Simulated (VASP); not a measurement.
TaF3, 4 atoms in the cell. The typed cell holds 4 atoms: a = 3.901 Å, b = 3.901 Å, c = 3.901 Å, α = 90.00°, β = 90.00°, γ = 90.00°. 

| Property | Result |
| --- | --- |
| Program | VASP 6.6.1 |
| Task | single point |
| Functional | PBE |
| Potentials or basis | VASP PAW PBE potentials, release 64 (Ta_pv, F) |
| Cutoff | 600 eV |
| k mesh | 3 × 3 × 3 |
| Occupations | fermi-dirac, width 0.1 eV |
| Spin | no spin polarisation |
| Dipole correction | no |
| Further INCAR settings | ALGO = Normal; EDIFF = 1e-06; NBANDS = 24 |

Potentials or basis: VASP PAW PBE potentials, release 64 (Ta_pv, F).

Run with:

```bash
$ cat potpaw_PBE.64/Ta_pv/POTCAR potpaw_PBE.64/F/POTCAR > POTCAR
$ mpirun -np 1 vasp_std > vasp.out
```

Hardware: 1 thread of AMD EPYC 7R13 Processor (Zen 3), on a shared host.

Task: How long does it take, and how much memory?

Result: Run time: 18 s on 1 thread of AMD EPYC 7R13 Processor (Zen 3), with other jobs on the host, peak memory 0.15 GiB. Counts: scf iterations 14, k points 14.
